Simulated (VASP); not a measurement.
Set up this calculation in VASP 6.6.1, as the native input.

| Item | Value |
| --- | --- |
| Task | relaxation of shape and atoms at fixed volume |
| Functional | PBE |
| Dispersion | D3(BJ) |
| Potentials or basis | VASP PAW PBE potentials, release 64 (B, N) |
| Cutoff | 600 eV |
| k mesh | 12 × 12 × 4 |
| Occupations | gaussian, width 0.02 eV |
| Spin | no spin polarisation |
| Dipole correction | no |
| Further INCAR settings | ALGO = Normal; EDIFF = 1e-07; IBRION = 2; EDIFFG = -0.01; NSW = 50; ISIF = 4 |

The structure of BN lies in POSCAR:

```
BN
1.0
    2.4742887250      0.0000000000      0.0000000000
   -1.2371443625      2.1427968921      0.0000000000
    0.0000000000      0.0000000000      6.1776087692
B N
2 2
Direct
    0.3333333333      0.6666666667      0.2500000000
    0.6666666667      0.3333333333      0.7500000000
    0.3333333333      0.6666666667      0.7500000000
    0.6666666667      0.3333333333      0.2500000000
```

The input as run:

INCAR

```
  PREC = Accurate
  ENCUT = 600
  EDIFF = 1E-7
  ISMEAR = 0
  SIGMA = 0.02
  LREAL = False
  LASPH = True
  NELM = 120
  ALGO = Normal
  ISIF = 4
  LWAVE = False
  LCHARG = False
  GGA = PE
  IVDW = 12
  IBRION = 2
  NSW = 50
  EDIFFG = -0.01
  GGA_COMPAT = False
  NELMIN = 4
```

KPOINTS

```
regular mesh
0
Gamma
  12 12 4
```

Potentials or basis: VASP PAW PBE potentials, release 64 (B, N).

Launch:

```sh
$ cat potpaw_PBE.64/B/POTCAR potpaw_PBE.64/N/POTCAR > POTCAR
$ mpirun -np 1 vasp_std > vasp.out
```

It gave:

```
Energy gained by relaxing  : 6.3 meV/atom
Ionic steps                : 3
Pressure after relaxing    : 3.9 GPa
Band gap on the k mesh     : 4.11 eV (least direct gap 4.41 eV)
Dispersion energy per atom : -0.158 eV
```

It took 51 s on 1 thread of Intel Xeon 8481C (shared host), peak memory 0.17 GiB.
